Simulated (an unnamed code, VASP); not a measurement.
GaAs in VASP and in the unnamed code

```
Ga As
1.0
     0.00000    2.80157    2.80157
     2.80157    0.00000    2.80157
     2.80157    2.80157    0.00000
Ga As
1 1
Direct
  0.00000 0.00000 0.00000
  0.75000 0.75000 0.75000
```

Alike in both runs: functional LDA; k mesh 10 × 10 × 10; occupations gaussian, width 0.1 eV; no spin polarisation.

The unnamed code relaxed the structure, and its values are those at the end. VASP's run is a single point on that final structure, the one shown.

|  | VASP | unnamed code |
| --- | --- | --- |
| version | VASP 6.6.1 | unnamed code |
| potentials or method | VASP PAW LDA potentials, release 64 (Ga_d, As), cutoff 520 eV | scalar-relativistic, plane waves, PAW |
| valence electrons in the cell | 18 | 28 |

|  | VASP | unnamed code | unnamed code less VASP |
| --- | --- | --- | --- |
| gap on the k mesh at the Fermi level (eV) | 0.54 | 0.49 | -0.046 |
| least direct gap on the mesh (eV) | 0.54 | 0.49 | -0.046 |
| pressure (GPa) | 0.3 | 0.0 | -0.32 |

LDA's correlation is that of Perdew and Zunger in VASP and of Perdew and Wang (1992) in the unnamed code. VASP's potentials hold 18 valence electrons a cell and the unnamed code's 28, so a difference there can come from the potentials and not from the codes.

Run times:

|  | VASP | unnamed code |
| --- | --- | --- |
| wall time | not given | 5.1 s |
| run on | 1 core | 4 threads |
| processor | Intel Xeon 6975P-C (Granite Rapids) | Intel Xeon 6975P-C (Granite Rapids) |
| launch command | `mpirun -np 1 vasp_std > vasp.out` | `dft run input.yaml --threads 4 --pin off --max-ram 10240MiB --backend cpu --events-out ev --progress --plain --runs-dir out` |

Each run was timed once on a shared host, so it is rough. The unnamed code's time covers its whole relaxation, of 5 steps. The unnamed code was a development build. These times show the scale of the cost.
